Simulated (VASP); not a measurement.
# Ga7SiAs8 (a cell with a defect) in VASP: further runs

Ga7SiAs8 (a cell with a defect) is run at these levels: LDA; tasks: relaxation of the atoms, single point.

Everything below comes from runs of VASP 6.6.1. Logs are shortened: lines on timing, memory, paths and dates and some standing lists are left out, and cuts for length are marked.

## 1. The cell of the first run

The cell holds a defect, 16 atoms: a = 7.924 Å, b = 7.924 Å, c = 7.924 Å, α = 60.00°, β = 60.00°, γ = 60.00°.

## 2. Relaxation of the atoms, LDA

INCAR reads:

```
ALGO = Normal
EDIFF = 1E-6
EDIFFG = -0.025
ENCUT = 520
GGA = CA
IBRION = 2
ISIF = 2
ISMEAR = 0
KPAR = 4
LASPH = T
LCHARG = F
LREAL = Auto
LWAVE = F
NELECT = 134.0
NELM = 80
NSW = 65
PREC = Accurate
SIGMA = 0.02
```

KPOINTS reads:

```
k-points
0
Gamma
  3 3 3
```

POSCAR reads:

```
Ga7SiAs8
1.0
    0.0000000000      5.6033815920     -5.6033815920
    5.6033815920      5.6033815920      0.0000000000
    5.6033815920      0.0000000000     -5.6033815920
Si Ga As
1 7 8
Direct
    0.4921659374      0.0022836844      0.5035731120
    0.4967105753      0.5023951655      0.4991971812
    0.0007493300     -0.0018608383      0.4994890249
    0.0008567151      0.5023208769      0.4994656954
    0.4967519779     -0.0020111908      0.0035784023
    0.4964988556      0.5021538967      0.0034331411
    0.0003240300     -0.0018883240      0.0042265595
   -0.0014997736      0.5001565283      0.0016131707
    0.1235741094      0.1259142849      0.1263530425
    0.1233532885      0.6249331324      0.1263371316
    0.6232060862      0.1224054865      0.1320898929
    0.6242866302      0.6248830352      0.1260988143
    0.1331511597      0.1200226624      0.6244389883
    0.1235332096      0.6249575435      0.6273308861
    0.6160324325      0.1285756331      0.6301674069
    0.6202225325      0.6289289048      0.6266500501
```

Potentials or basis: VASP PAW LDA potentials, release 64 (Si, Ga_d, As).

Command:

```
cat potpaw_LDA.64/Si/POTCAR potpaw_LDA.64/Ga_d/POTCAR potpaw_LDA.64/As/POTCAR > POTCAR
mpirun -np 4 vasp_std > vasp.out
```

OUTCAR:

```text
EDIFF = 1E-6
   EDIFFG = -0.025
   ENCUT = 520
   GGA = CA
   IBRION = 2
   ISIF = 2
   ISMEAR = 0
   LASPH = T
   LREAL = Auto
   NELECT = 134.0
   NELM = 80
   NSW = 65
   PREC = Accurate

 ion  position               nearest neighbor table
   1  0.492  0.002  0.504-  13 2.32  11 2.40  16 2.42  15 2.44
   2  0.497  0.502  0.499-  12 2.41  14 2.41  15 2.42  16 2.44
   3  0.001  0.998  0.499-   9 2.41  14 2.41  13 2.45  15 2.49
   4  0.001  0.502  0.499-  10 2.41  14 2.41  16 2.46  13 2.47
   5  0.497  0.998  0.004-  12 2.41   9 2.41  15 2.42  11 2.45
   6  0.496  0.502  0.003-  10 2.41  12 2.41  16 2.44  11 2.46
[... 8 lines left out ...]
  15  0.616  0.129  0.630-   5 2.42   2 2.42   1 2.44   3 2.49
  16  0.620  0.629  0.627-   1 2.42   6 2.44   2 2.44   4 2.46

  LATTYP: Found a face centered cubic cell.
 ALAT       =    11.2067631840

  Lattice vectors:

 A1 = (   0.0000000000,   5.6033815920,  -5.6033815920)
 A2 = (   5.6033815920,   5.6033815920,   0.0000000000)
 A3 = (   5.6033815920,   0.0000000000,  -5.6033815920)

Analysis of symmetry for initial positions (statically):
=====================================================================
 Subroutine PRICEL returns:
 Original cell was already a primitive cell.

 Routine SETGRP: Setting up the symmetry group for a
 face centered cubic supercell.

 Subroutine GETGRP returns: Found  1 space group operations
 (whereof  1 operations were pure point group operations)
 out of a pool of 48 trial point group operations.

The static configuration has the point symmetry C_1 .

Analysis of symmetry for dynamics (positions and initial velocities):
=====================================================================
 Subroutine PRICEL returns:
 Original cell was already a primitive cell.

 Routine SETGRP: Setting up the symmetry group for a
 face centered cubic supercell.

 Subroutine GETGRP returns: Found  1 space group operations
 (whereof  1 operations were pure point group operations)
 out of a pool of 48 trial point group operations.

The dynamic configuration has the point symmetry C_1 .

 Subroutine INISYM returns: Found  1 space group operations
 (whereof  1 operations are pure point group operations),
 and found     1 'primitive' translations

----------------------------------------------------------------------------------------

                                     Primitive cell

  volume of cell :     351.8687

  direct lattice vectors                    reciprocal lattice vectors
     0.000000000  5.603381592 -5.603381592    -0.089231831  0.089231831 -0.089231831
     5.603381592  5.603381592  0.000000000     0.089231831  0.089231831  0.089231831
     5.603381592  0.000000000 -5.603381592     0.089231831 -0.089231831 -0.089231831

  length of vectors
     7.924378243  7.924378243  7.924378243     0.154554065  0.154554065  0.154554065

  position of ions in fractional coordinates (direct lattice)
     0.492165937  0.002283684  0.503573112
     0.496710575  0.502395165  0.499197181
     0.000749330  0.998139162  0.499489025
     0.000856715  0.502320877  0.499465695
     0.496751978  0.997988809  0.003578402
     0.496498856  0.502153897  0.003433141
[... 8 lines left out ...]
     0.616032432  0.128575633  0.630167407
     0.620222533  0.628928905  0.626650050

  ion indices of the primitive-cell ions
   primitive index   ion index
                 1           1
                 2           2
                 3           3
                 4           4
                 5           5
                 6           6
[... 8 lines left out ...]
                15          15
                16          16

----------------------------------------------------------------------------------------

 KPOINTS: k-points

Automatic generation of k-mesh.
 Grid dimensions read from file:
 generate k-points for:    3    3    3

 Generating k-lattice:

  Cartesian coordinates                     Fractional coordinates (reciprocal lattice)
    -0.029743944  0.029743944 -0.029743944     0.333333333  0.000000000  0.000000000
     0.029743944  0.029743944  0.029743944     0.000000000  0.333333333  0.000000000
     0.029743944 -0.029743944 -0.029743944     0.000000000  0.000000000  0.333333333

  Length of vectors
     0.051518022  0.051518022  0.051518022

  Shift w.r.t. Gamma in fractional coordinates (k-lattice)
     0.000000000  0.000000000  0.000000000

 Subroutine IBZKPT returns following result:
 ===========================================

 Found     14 irreducible k-points:

 Following reciprocal coordinates:
            Coordinates               Weight
  0.000000  0.000000  0.000000      1.000000
  0.333333  0.000000  0.000000      2.000000
  0.000000  0.333333  0.000000      2.000000
  0.000000  0.000000  0.333333      2.000000
  0.333333  0.333333  0.333333      2.000000
  0.333333  0.333333  0.000000      2.000000
  0.000000  0.333333  0.333333      2.000000
  0.333333  0.000000  0.333333      2.000000
 -0.333333  0.333333  0.000000      2.000000
  0.000000 -0.333333  0.333333      2.000000
  0.333333  0.000000 -0.333333      2.000000
  0.333333  0.333333 -0.333333      2.000000
 -0.333333  0.333333 -0.333333      2.000000
  0.333333 -0.333333 -0.333333      2.000000
   k-points           NKPTS =     14   k-points in BZ     NKDIM =     14   number of bands    NBANDS=     80
   number of dos      NEDOS =    301   number of ions     NIONS =     16
   total plane-waves  NPLWV = 216000
   dimension x,y,z NGX =    60 NGY =   60 NGZ =   60
   dimension x,y,z NGXF=   120 NGYF=  120 NGZF=  120
   ions per type =               1   7   8
   NGX,Y,Z   is equivalent  to a cutoff of  12.59, 12.59, 12.59 a.u.
   NGXF,Y,Z  is equivalent  to a cutoff of  25.17, 25.17, 25.17 a.u.
 SYSTEM =  unknown system
   PREC   = accura    normal or accurate (medium, high low for compatibility)
   ISTART =      0    job   : 0-new  1-cont  2-samecut
   ICHARG =      2    charge: 1-file 2-atom 10-const
   ISPIN  =      1    spin polarized calculation?
   LNONCOLLINEAR =      F non collinear calculations
   LSORBIT =      F    spin-orbit coupling
   LASPH  =      T    aspherical Exc in radial PAW
   ENCUT  =  520.0 eV  38.22 Ry    6.18 a.u.  14.73 14.73 14.73*2*pi/ulx,y,z
   NELM   =     80;   NELMIN=  2; NELMDL= -5     # of ELM steps
   EDIFF  = 0.1E-05   stopping-criterion for ELM
   LREAL  =      T    real-space projection
   EDIFFG = -.3E-01   stopping-criterion for IOM
   NSW    =     65    number of steps for IOM
   IBRION =      2    ionic relax: 0-MD 1-quasi-New 2-CG
   NFREE  =      1    steps in history (QN), initial steepest desc. (CG)
   ISIF   =      2    stress and relaxation
   ISYM   =      2    0-nonsym 1-usesym 2-fastsym
   POTIM  = 0.5000    time-step for ionic-motion
   TEBEG  =    0.0;   TEEND  =   0.0 temperature during run
   PSTRESS=    0.0 pullay stress
   NELECT =     134.0000    total number of electrons
   NUPDOWN=      -1.0000    fix difference up-down
   EMIN   =  10.00;   EMAX   =-10.00  energy-range for DOS
   EFERMI =   0.00;   METHOD = LEGACY
   ISMEAR =     0;   SIGMA  =   0.02  broadening in eV -4-tet -1-fermi 0-gaus
   EFERMI_NEDOS =   21; number of points for ismear=-14 and -15
   IALGO  =     38    algorithm
   IMIX   =      4    mixing-type and parameters
     AMIX     =   0.40;   BMIX     =  1.00
     AMIX_MAG =   1.60;   BMIX_MAG =  1.00
  volume/ion in A,a.u.               =      21.99       148.41
  Fermi-wavevector in a.u.,A,eV,Ry     =   1.186632  2.242410 19.158318  1.408097
  Thomas-Fermi vector in A             =   2.322801
   LORBIT       =      0    0 simple, 1 ext, 2 COOP (PROOUT), +10 PAW based schemes
   GGA     = CA    functional components
   LHFCALC =     F    Hartree Fock is set to
   AEXX    =    0.0000 exact exchange contribution
   IVDW    =     0    specifies the selected vdW correction
   LEPSILON=     F    determine dielectric tensor
   LRPA    =     F    only Hartree local field effects (RPA)
 conjugate gradient relaxation of ions
 non-spin polarized calculation
 Gauss-broadening in eV      SIGMA  =   0.02
  energy-cutoff  :      520.00
  volume of cell :      351.87
 maximum number of plane-waves:      9491
   NGX = 29   NGY = 29   NGZ = 29

--------------------------------------- Ionic step        1  -------------------------------------------

 number of electron     134.0000012 magnetization

 Free energy of the ion-electron system (eV)
  ---------------------------------------------------
  ext. energy  EPLUGINS =         0.00000000
  ---------------------------------------------------
  free energy    TOTEN  =       -82.95630757 eV

  energy without entropy =      -82.95624852  energy(sigma->0) =      -82.95627804

------------------------ aborting loop because EDIFF is reached ----------------------------------------

  FORCE on cell =-STRESS in cart. coord.  units (eV):
  Direction    XX          YY          ZZ          XY          YZ          ZX
  --------------------------------------------------------------------------------------
  -------------------------------------------------------------------------------------
  Total      -10.0178758     -9.9505218     -9.9058696     -0.4547347     -0.0103340      0.1232780
  in kB      -45.6147852    -45.3080996    -45.1047829     -2.0705613     -0.0470542      0.5613264
  external PRESSURE =     -45.3425559 kB  Pullay stress =       0.0000000 kB
[... 235 lines left out ...]
  energy  without entropy=      -83.0265254218  energy(sigma->0) =      -83.02652542

--------------------------------------- Ionic step        6  -------------------------------------------

 number of electron     133.9999994 magnetization

 Free energy of the ion-electron system (eV)
  ---------------------------------------------------
  ext. energy  EPLUGINS =         0.00000000
  ---------------------------------------------------
  free energy    TOTEN  =       -83.02667824 eV

  energy without entropy =      -83.02667824  energy(sigma->0) =      -83.02667824

 E-fermi :   4.1331     XC(G=0):  -9.9183

 val. band max:        4.0491218610   @ k =   0.0000   0.0000   0.0000
 cond. band min:       4.2165589904   @ k =   0.0000   0.0000   0.0000
 fundamental gap:      0.1674371294
 Fermi energy:         4.1330718274

 k-point     1 :       0.0000    0.0000    0.0000
  band No.  band energies     occupation
      1     -10.8907      2.00000
      2     -10.8905      2.00000
      3     -10.8903      2.00000
      4     -10.8779      2.00000
      5     -10.8461      2.00000
      6     -10.8459      2.00000
[... 1137 lines left out ...]
     78       7.9268      0.00000
     79       8.0174      0.00000
 [bands above 79 left out]

------------------------ aborting loop because EDIFF is reached ----------------------------------------

  FORCE on cell =-STRESS in cart. coord.  units (eV):
  Direction    XX          YY          ZZ          XY          YZ          ZX
  --------------------------------------------------------------------------------------
  -------------------------------------------------------------------------------------
  Total       -9.9718359     -9.9768389     -9.9669107     -0.0015242      0.0017072      0.0037644
  in kB      -45.4051496    -45.4279303    -45.3827237     -0.0069402      0.0077736      0.0171408
  external PRESSURE =     -45.4052679 kB  Pullay stress =       0.0000000 kB
[... 31 lines left out ...]
  FREE ENERGIE OF THE ION-ELECTRON SYSTEM (eV)
  ---------------------------------------------------
  free  energy   TOTEN  =       -83.0266782376 eV

  energy  without entropy=      -83.0266782376  energy(sigma->0) =      -83.02667824

 reached required accuracy - stopping structural energy minimisation
```

Run time: 9.1 min. Hardware: 4 MPI ranks of Intel Xeon Platinum 8488C (Sapphire Rapids), shared host; peak memory 0.56 GiB.

What came out:

```
Free energy                  : -83.0267 eV
Energy gained by relaxing    : 4.4 meV/atom
Ionic steps                  : 6
Largest force after relaxing : 0.010 eV/Å
```

Forces on the atoms (eV/Å):
```
Si  -0.004 -0.002  0.004
Ga  -0.001 -0.006 -0.004
Ga  -0.002  0.006 -0.007
Ga   0.003  0.004  0.001
Ga  -0.002  0.000  0.007
Ga   0.004  0.001  0.000
Ga   0.001 -0.001 -0.001
Ga   0.004 -0.003  0.001
As  -0.002  0.002  0.003
As  -0.002  0.003  0.001
As  -0.003  0.002  0.007
As   0.007  0.000 -0.004
As   0.007  0.001  0.003
As   0.000 -0.001 -0.009
As  -0.009 -0.001  0.000
As  -0.001 -0.004  0.000
```

Step by step:
```
step  energy change (eV)  largest force (eV/Å)  pressure (GPa)
   1              0.0000                0.7860           -4.53
   2             -0.0636                0.1733           -4.56
   3             -0.0666                0.1598           -4.55
   4             -0.0700                0.0466           -4.55
   5             -0.0702                0.0346           -4.54
   6             -0.0704                0.0096           -4.54
```

Final structure:
```
CELL_PARAMETERS angstrom
0.00000 5.60338 -5.60338
5.60338 5.60338 0.00000
5.60338 0.00000 -5.60338
ATOMIC_POSITIONS crystal
Si 0.49805 0.00040 0.50282
Ga 0.49371 0.50581 0.49694
Ga 0.00088 0.99654 0.49815
Ga 0.00249 0.50394 0.49788
Ga 0.49398 0.99574 0.00731
Ga 0.49421 0.50375 0.00617
Ga 0.00294 0.99571 0.00622
Ga 0.99872 0.50015 0.00151
As 0.12239 0.12742 0.12661
As 0.12268 0.62413 0.12630
As 0.62265 0.12355 0.13100
As 0.62586 0.62434 0.12547
As 0.12613 0.12384 0.62601
As 0.12209 0.62497 0.62883
As 0.62090 0.12533 0.62691
As 0.62224 0.62854 0.62592
```

Caveat: the cell carries a net charge on a neutralising background, which shifts energy and pressure; the cell is charged against a uniform background, so pressure and absolute levels hang on convention.

## 3. Single point, LDA, collinear spin

INCAR reads:

```
ALGO = Normal ; EDIFF = 1E-6
ENCUT = 520 ; GGA = CA
ISIF = 2 ; ISMEAR = 0
ISPIN = 2 ; KPAR = 4
LASPH = T ; LCHARG = F
LORBIT = 11 ; LREAL = Auto
LWAVE = F ; MAGMOM = 0.2 0 0 0 0 0 0 0 0 0 0.2 0 0.2 0 0.2 0.2
NBANDS = 86 ; NELM = 150
PREC = Accurate ; SIGMA = 0.02
```

KPOINTS is that of step 2.

POSCAR, as its differences from that of step 2:

```diff
@@ -8,3 +8,3 @@
 Direct
-    0.4921659374      0.0022836844      0.5035731120
+    0.4980340602      0.0003191041      0.5020171021
     0.4967105753      0.5023951655      0.4991971812
@@ -18,7 +18,7 @@
     0.1233532885      0.6249331324      0.1263371316
-    0.6232060862      0.1224054865      0.1320898929
+    0.6221112751      0.1238865104      0.1305923991
     0.6242866302      0.6248830352      0.1260988143
-    0.1331511597      0.1200226624      0.6244389883
+    0.1267447785      0.1240096883      0.6259153136
     0.1235332096      0.6249575435      0.6273308861
-    0.6160324325      0.1285756331      0.6301674069
-    0.6202225325      0.6289289048      0.6266500501
+    0.6223641258      0.1241643538      0.6253534089
+    0.6224661172      0.6288742958      0.6251852650
```

Potentials or basis: VASP PAW LDA potentials, release 64 (Si, Ga_d, As).

Command:

```
cat potpaw_LDA.64/Si/POTCAR potpaw_LDA.64/Ga_d/POTCAR potpaw_LDA.64/As/POTCAR > POTCAR
mpirun -np 4 vasp_std > vasp.out
```

Run time: 6.7 min. Hardware: 4 MPI ranks of Intel Xeon Platinum 8488C (Sapphire Rapids), shared host; peak memory 0.78 GiB.

Results (log left out):

| Item | Value |
| --- | --- |
| Free energy | -78.1637 eV |
| Pressure | 1.0 GPa |
| Largest force | 0.012 eV/Å |
| Net moment | 0.00 μB per cell |
| Valence electrons inside the program's atomic spheres | Si 1.61; Ga 11.73; As 2.87, 2.85 (each value once) |

Forces on the atoms (eV/Å):
```
Si  -0.002  0.004 -0.008
Ga   0.004 -0.004 -0.009
Ga   0.012 -0.004  0.000
Ga   0.003 -0.011  0.000
Ga   0.004  0.008  0.001
Ga  -0.006  0.000 -0.002
Ga  -0.002  0.001  0.005
Ga   0.002  0.005 -0.004
As  -0.007 -0.006 -0.001
As   0.000  0.001  0.000
As   0.004 -0.003 -0.005
As  -0.006  0.005  0.003
As  -0.003  0.005  0.006
As  -0.003  0.000  0.006
As  -0.008 -0.009  0.002
As   0.009  0.006  0.004
```

Levels at points of the mesh, in eV from the Fermi level:
Spin up:
| k point | band 63 | band 64 | band 65 | band 66 | band 67 | band 68 | band 69 | band 70 | band 71 | band 72 |
| --- | --- | --- | --- | --- | --- | --- | --- | --- | --- | --- |
| (0.00, 0.00, 0.00) | -2.30 | -2.30 | -1.24 | -1.24 | -1.24 | -0.99 | -0.39 | -0.38 | -0.38 | -0.37 |
Spin down:
```csv
k point,band 64,band 65,band 66,band 67,band 68,band 69,band 70,band 71
"(0.00, 0.00, 0.00)",-2.30,-1.24,-1.24,-1.24,-0.99,-0.39,-0.38,-0.38
```
